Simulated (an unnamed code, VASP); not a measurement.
## Si: VASP beside the unnamed code

INCAR

```
SYSTEM = Si
PREC = Accurate
ENCUT = 520
EDIFF = 1E-7
ISMEAR = 0
SIGMA = 0.15
LREAL = .FALSE.
LASPH = .TRUE.
NELM = 80
ALGO = Normal
ISIF = 2
LWAVE = .FALSE.
LCHARG = .FALSE.
GGA = PE
IVDW = 12
NBANDS = 11
```

File KPOINTS:

```
Automatic mesh
0
G
  21 21 10
  0 0 0
```

Contents of POSCAR:

```
Si
1.0
    2.6655775094      0.0000000000      0.0000000000
   -1.3327887547      2.3084578389      0.0000000000
    0.0000000000      0.0000000000      4.5062692700
Si
2
Direct
    0.3983117780      0.7966235560      0.2500000000
    0.6666666667      0.3333333333      0.7500000000
```

Input for the unnamed code:

```yaml
crystal:
  lattice:
    - [2.6655775094, 0.0, 0.0]
    - [-1.3327887547, 2.3084578389, 0.0]
    - [0.0, 0.0, 4.50626927]
  atoms:
    - { symbol: Si, position: [0.398311778, 0.796623556, 0.25] }
    - { symbol: Si, position: [0.6666666667, 0.3333333333, 0.75] }
basis:
  ecutwfc: 420
kpoints:
  mp_grid: { grid: [21, 21, 10] }
hamiltonian:
  xc: pbe
  dispersion: d3bj
scf:
  occupations: { method: gaussian, width: 0.15 }
output:
  forces: true
  stress: true
  eigenvalues: true
```

Alike in both runs: task single point; functional PBE; dispersion D3(BJ); k mesh 21 × 21 × 10; occupations gaussian, width 0.15 eV; no spin polarisation.

```csv
,VASP,unnamed code
version,VASP 6.6.1,unnamed code
potentials or method,"VASP PAW PBE potentials, release 64 (Si)","scalar-relativistic, plane waves, PAW"
plane-wave cutoff (eV),520,420
valence electrons in the cell,8,8
```

The unnamed code gave:

* gap on the k mesh at the Fermi level (eV): none
* pressure (GPa): -1.3
* traceless stress, the component that is largest in VASP (GPa): 1.33
* rms of the force components (eV/Å): 0.110

Task: Which values does VASP return?

Result: gap on the k mesh at the Fermi level (eV): none; pressure (GPa): -1.4; traceless stress, the component that is largest in VASP (GPa): 1.33; rms of the force components (eV/Å): 0.111.

Atom by atom the forces differ by 0.001 eV/Å (rms over components). A gap of «none» marks a metal or a gap that the smearing closes.
